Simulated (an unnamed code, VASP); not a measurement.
# One calculation of ZrSi2, two programs

The input INCAR:

```
SYSTEM = ZrSi2
  ALGO = Normal
  EDIFF = 1E-6
  ENCUT = 520
  GGA = PE
  ISIF = 2
  ISMEAR = -1
  LASPH = .TRUE.
  LCHARG = .FALSE.
  LREAL = .FALSE.
  LWAVE = .FALSE.
  NBANDS = 29
  NELM = 80
  PREC = Accurate
  SIGMA = 0.05
```

KPOINTS

```
k-points
0
G
  7 7 7
  0 0 0
```

File POSCAR:

```
ZrSi2
1.0
    1.8530000000     -7.3675000000      0.0000000000
    1.8530000000      7.3675000000      0.0000000000
    0.0000000000      0.0000000000      3.6720000000
Zr Si
2 4
Direct
    0.1054000000      0.8946000000      0.2500000000
    0.8946000000      0.1054000000      0.7500000000
    0.7504000000      0.2496000000      0.2500000000
    0.2496000000      0.7504000000      0.7500000000
    0.4478000000      0.5522000000      0.2500000000
    0.5522000000      0.4478000000      0.7500000000
```

File input.yaml:

```yaml
crystal:
  lattice:
    - [1.853, -7.3675, 0.0]
    - [1.853, 7.3675, 0.0]
    - [0.0, 0.0, 3.672]
  atoms:
    - { symbol: Zr, position: [0.1054, 0.8946, 0.25] }
    - { symbol: Zr, position: [0.8946, 0.1054, 0.75] }
    - { symbol: Si, position: [0.7504, 0.2496, 0.25] }
    - { symbol: Si, position: [0.2496, 0.7504, 0.75] }
    - { symbol: Si, position: [0.4478, 0.5522, 0.25] }
    - { symbol: Si, position: [0.5522, 0.4478, 0.75] }
hamiltonian:
  xc: pbe
  pseudopotentials: { kind: paw }
kpoints:
  mp_grid: { grid: [7, 7, 7] }
scf:
  occupations: { method: fermi_dirac, width: 0.05 }
output:
  forces: true
  stress: true
  eigenvalues: true
  write_density: true
  write_potential: true
  elf: true
  volumetric_format: npy
```

Alike in both runs: task single point; functional PBE; k mesh 7 × 7 × 7; occupations fermi-dirac, width 0.05 eV; no spin polarisation.

|  | VASP | unnamed code |
| --- | --- | --- |
| version | VASP 6.6.1 | unnamed code |
| potentials or method | VASP PAW PBE potentials, release 64 (Zr_sv, Si) | unnamed-code PAW |
| plane-wave cutoff (eV) | 520 | 420 |
| valence electrons in the cell | 40 | 40 |

```tsv
	VASP	unnamed code	unnamed code less VASP
gap on the k mesh at the Fermi level (eV)	none	none	-
pressure (GPa)	0.9	0.9	-0.02
traceless stress, the component that is largest in VASP (GPa)	-0.72	-0.74	-0.018
rms of the force components (eV/Å)	0.063	0.067	+0.0034
```

Atom by atom the forces differ by 0.004 eV/Å (rms over components). A gap of «none» marks a metal or a gap that the smearing closes. With one functional, cell and mesh, what is left measures potentials, basis and numerics.

Time and hardware:

- unnamed code: 5.4 s of wall time on 2 threads of an Arm Neoverse V2, started by `dft run input.yaml --threads 2 --pin off --max-ram 5120MiB --backend cpu --events-out ev --progress --plain --runs-dir out`.

Each time is that of a single run on a shared host, so it is rough. A run may also have computed things that aren't shown. The unnamed code was a development build.
